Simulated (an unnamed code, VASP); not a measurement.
## One calculation of BaTiO3, two programs

Contents of POSCAR:

```
BaTiO3
1.0
    3.9980645376      0.0000000000      0.0000000000
    0.0000000000      3.9980645376      0.0000000000
    0.0000000000      0.0000000000      3.9980645376
Ba Ti O
1 1 3
Direct
    0.0000000000      0.0000000000      0.0000000000
    0.5000000000      0.5000000000      0.5000000000
    0.0000000000      0.5000000000      0.5000000000
    0.5000000000      0.0000000000      0.5000000000
    0.5000000000      0.5000000000      0.0000000000
```

The input INCAR.step1:

```
PREC     = Accurate       # precision mode
ENCUT    = 660            # plane-wave cutoff, eV
ISMEAR   = 0              # smearing method
SIGMA    = 0.1            # smearing width, eV
LREAL    = F              # projectors in reciprocal space
LASPH    = T              # aspherical terms in the spheres
NELM     = 200            # most SCF steps
ISPIN    = 2              # spin polarisation
MAGMOM   = 0 1 0 0 0      # initial moments
LMAXMIX  = 4              # l up to which the mixer works
NBANDS   = 32             # bands
GGA      = PE             # functional
ALGO     = Normal         # electronic algorithm
EDIFF    = 1E-5           # SCF threshold, eV
LWAVE    = T              # write WAVECAR
LCHARG   = F              # write CHGCAR
GGA_COMPAT= F
```

Contents of INCAR.step2:

```
PREC     = Accurate       # precision mode
ENCUT    = 660            # plane-wave cutoff, eV
EDIFF    = 1E-6           # SCF threshold, eV
ISMEAR   = 0              # smearing method
SIGMA    = 0.1            # smearing width, eV
LREAL    = F              # projectors in reciprocal space
LASPH    = T              # aspherical terms in the spheres
NELM     = 200            # most SCF steps
ALGO     = Normal         # electronic algorithm
ISIF     = 2              # what is computed and relaxed
LWAVE    = F              # write WAVECAR
LCHARG   = F              # write CHGCAR
ISPIN    = 2              # spin polarisation
MAGMOM   = 0 1 0 0 0      # initial moments
LORBIT   = 11             # projections on sites
LMAXMIX  = 4              # l up to which the mixer works
METAGGA  = R2SCAN         # meta-GGA
LMIXTAU  = T            
NBANDS   = 32             # bands
ISTART   = 1            
GGA_COMPAT= F
```

The input KPOINTS:

```
Automatic mesh
0
Gamma
  4 4 4
```

Input for the unnamed code:

```yaml
crystal:
  lattice:
    - [3.9980645376, 0.0, 0.0]
    - [0.0, 3.9980645376, 0.0]
    - [0.0, 0.0, 3.9980645376]
  atoms:
    - { symbol: Ba, position: [0.0, 0.0, 0.0] }
    - { symbol: Ti, position: [0.5, 0.5, 0.5], spin: 1.0 }
    - { symbol: O, position: [0.0, 0.5, 0.5] }
    - { symbol: O, position: [0.5, 0.0, 0.5] }
    - { symbol: O, position: [0.5, 0.5, 0.0] }
basis:
  ecutwfc: 500
kpoints:
  mp_grid: { grid: [4, 4, 4] }
hamiltonian:
  xc: r2scan
scf:
  occupations: { method: gaussian, width: 0.1 }
  lower_state_search: "off"
output:
  forces: true
  stress: true
  eigenvalues: true
  populations: true
magnetization:
  spin_polarized: true
```

Alike in both runs: task single point; functional r2SCAN; k mesh 4 × 4 × 4; occupations gaussian, width 0.1 eV; collinear spin.

```csv
,VASP,unnamed code
version,VASP 6.6.1,unnamed code
potentials or method,"VASP PAW PBE potentials, release 64 (Ba_sv, Ti_sv, O)","scalar-relativistic, plane waves, PAW"
plane-wave cutoff (eV),660,500
valence electrons in the cell,40,40
```

```tsv
	VASP	unnamed code	unnamed code less VASP
gap on the k mesh at the Fermi level (eV)	2.13	2.15	+0.022
least direct gap on the mesh (eV)	2.28	2.26	-0.021
pressure (GPa)	1.3	-0.5	-1.80
net moment per atom (μB)	0.00	0.00	0.000
```

VASP's potentials were made for PBE, not for r2SCAN. The functional is the same, so the differences come from potentials, cutoffs and numerics. The unnamed code's warnings: seeded moment not kept, stability check not made.

Spin-orbit coupling is off throughout.

Run times:

- unnamed code: 14 s of wall time on 1 thread of an Arm Neoverse V1, started by `dft run input.yaml --threads 1 --pin off --max-ram 3072MiB --backend cpu --events-out ev --progress --plain --runs-dir out`.

Each run was timed once on a shared host, so it is rough. A time includes anything else that the run computed. The unnamed code was a development build. These times show the scale of the cost.
